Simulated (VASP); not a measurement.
A run of VASP 6.6.1:

The input INCAR:

```
  PREC = Accurate
  ENCUT = 600
  EDIFF = 1E-6
  ISMEAR = -1
  SIGMA = 0.01
  LREAL = Auto
  LASPH = T
  NELM = 120
  ALGO = Normal
  ISIF = 2
  LWAVE = F
  LCHARG = F
  GGA = PE
  NBANDS = 86
  GGA_COMPAT = F
```

KPOINTS

```
Automatic mesh
0
Gamma
  1 1 1
  0.25 0.25 0.25
```

File POSCAR:

```
SiC
1.0
    6.1879230296      0.0000000560      0.0000000000
   -3.0939615633      5.3588985123      0.0000000000
    0.0000000000      0.0000000000     10.1287833600
Si C
16 16
Direct
    0.3345557763      0.1657348999      0.9375833803
    0.1657348999      0.3345557763      0.4375833803
    0.0009727514     -0.0013524553      0.6875845531
   -0.0013524553      0.0009727514      0.1875845531
    0.3345557763      0.6657348999      0.9375833803
    0.1657348999      0.8345557763      0.4375833803
    0.0009727514      0.4986475447      0.6875845531
   -0.0013524553      0.5009727514      0.1875845531
    0.8345557763      0.1657348999      0.9375833803
    0.6657348999      0.3345557763      0.4375833803
    0.5009727514     -0.0013524553      0.6875845531
    0.4986475447      0.0009727514      0.1875845531
    0.8345557763      0.6657348999      0.9375833803
    0.6657348999      0.8345557763      0.4375833803
    0.5009727514      0.4986475447      0.6875845531
    0.4986475447      0.5009727514      0.1875845531
    0.3351518761      0.1645618365      0.7501244826
    0.1645618365      0.3351518761      0.2501244826
   -0.0001746882      0.0005500033      0.5007065840
    0.0005500033     -0.0001746882      0.0007065840
    0.3351518761      0.6645618365      0.7501244826
    0.1645618365      0.8351518761      0.2501244826
   -0.0001746882      0.5005500033      0.5007065840
    0.0005500033      0.4998253118      0.0007065840
    0.8351518761      0.1645618365      0.7501244826
    0.6645618365      0.3351518761      0.2501244826
    0.4998253118      0.0005500033      0.5007065840
    0.5005500033     -0.0001746882      0.0007065840
    0.8351518761      0.6645618365      0.7501244826
    0.6645618365      0.8351518761      0.2501244826
    0.4998253118      0.5005500033      0.5007065840
    0.5005500033      0.4998253118      0.0007065840
```

Potentials or basis: VASP PAW PBE potentials, release 64 (Si, C).

The run is started by

```console
$ cat potpaw_PBE.64/Si/POTCAR potpaw_PBE.64/C/POTCAR > POTCAR
$ mpirun -np 1 vasp_std > vasp.out
```

Hardware: 1 thread of Intel(R) Xeon(R) Platinum 8375C CPU @ 2.90GHz (Ice Lake), with other jobs on the host.

Problem. Estimate the wall time of this run.

Solution. It took 3 min on 1 thread of Intel(R) Xeon(R) Platinum 8375C CPU @ 2.90GHz (Ice Lake), on a shared host, peak memory 0.48 GiB. Counts: scf iterations 15, k points 4.
